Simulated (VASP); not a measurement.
A run of VASP 6.6.1 is set up as follows.

INCAR

```
GGA = RE ; ISMEAR = 1
SIGMA = 0.1 ; LWAVE = False
LCHARG = False ; NBANDS = 16
PREC = Accurate ; LASPH = True
LREAL = False ; ALGO = Normal
EDIFF = 1E-6 ; NELM = 120
GGA_COMPAT = False ; ENCUT = 290
LMAXMIX = 4
```

The input KPOINTS:

```
Automatic mesh
0
Gamma
  13 13 13
  0 0 0
```

File KPOINTS_OPT:

```
path GHNGPH,PN
12
line-mode
reciprocal
 0.0000000000  0.0000000000  0.0000000000  G
 0.5000000000 -0.5000000000  0.5000000000  H

 0.5000000000 -0.5000000000  0.5000000000  H
 0.0000000000  0.0000000000  0.5000000000  N

 0.0000000000  0.0000000000  0.5000000000  N
 0.0000000000  0.0000000000  0.0000000000  G

 0.0000000000  0.0000000000  0.0000000000  G
 0.2500000000  0.2500000000  0.2500000000  P

 0.2500000000  0.2500000000  0.2500000000  P
 0.5000000000 -0.5000000000  0.5000000000  H

 0.2500000000  0.2500000000  0.2500000000  P
 0.0000000000  0.0000000000  0.5000000000  N
```

The input POSCAR:

```
Ag
1.0
   -1.6556540000      1.6556540000      1.6556540000
    1.6556540000     -1.6556540000      1.6556540000
    1.6556540000      1.6556540000     -1.6556540000
Ag
1
Direct
    0.0000000000      0.0000000000      0.0000000000
```

Potentials or basis: VASP PAW PBE potentials, release 64 (Ag).

Run with:

```sh
$ cat potpaw_PBE.64/Ag/POTCAR > POTCAR
$ mpirun -np 1 vasp_std > vasp.out
```

**Question.** Estimate the band gap along the path.

**Answer.** Zero within the smearing.

**Question.** Predict the pressure.

**Answer.** 1.9 GPa.

Levels at the corners of the path, in eV from the Fermi level:
```tsv
point	band 1	band 2	band 3	band 4	band 5	band 6	band 7	band 8	band 9	band 10
Γ	-7.31	-4.72	-4.72	-4.72	-3.52	-3.52	17.73	17.73	17.73	23.14
H	-6.00	-6.00	-2.84	-2.84	-2.84	6.74	6.74	6.74	12.00	12.96
H	-6.00	-6.00	-2.84	-2.84	-2.84	6.74	6.74	6.74	12.00	12.96
N	-6.04	-5.42	-3.57	-3.42	-2.62	0.08	3.81	13.11	13.97	19.24
N	-6.04	-5.42	-3.57	-3.42	-2.62	0.08	3.81	13.11	13.97	19.24
Γ	-7.31	-4.72	-4.72	-4.72	-3.52	-3.52	17.73	17.73	17.73	23.14
Γ	-7.31	-4.72	-4.72	-4.72	-3.52	-3.52	17.73	17.73	17.73	23.14
P	-4.97	-4.97	-4.97	-3.39	-3.39	5.40	6.14	6.14	6.14	27.76
P	-4.97	-4.97	-4.97	-3.39	-3.39	5.40	6.14	6.14	6.14	27.76
H	-6.00	-6.00	-2.84	-2.84	-2.84	6.74	6.74	6.74	12.00	12.96
P	-4.97	-4.97	-4.97	-3.39	-3.39	5.40	6.14	6.14	6.14	27.76
N	-6.04	-5.42	-3.57	-3.42	-2.62	0.08	3.81	13.11	13.97	19.24
```

Caveat: the cutoff is under 1.25 times the usual one of these potentials, so pressure, stress and relaxed cells hold a basis-set (Pulay) error; the PAW data sets were made with another functional, which shifts forces and pressure a little.

The revPBE band structure behind this took 6.5 s on one MPI rank of Intel Xeon Platinum 8488C (Sapphire Rapids). The host was shared with other jobs, which can slow a run.
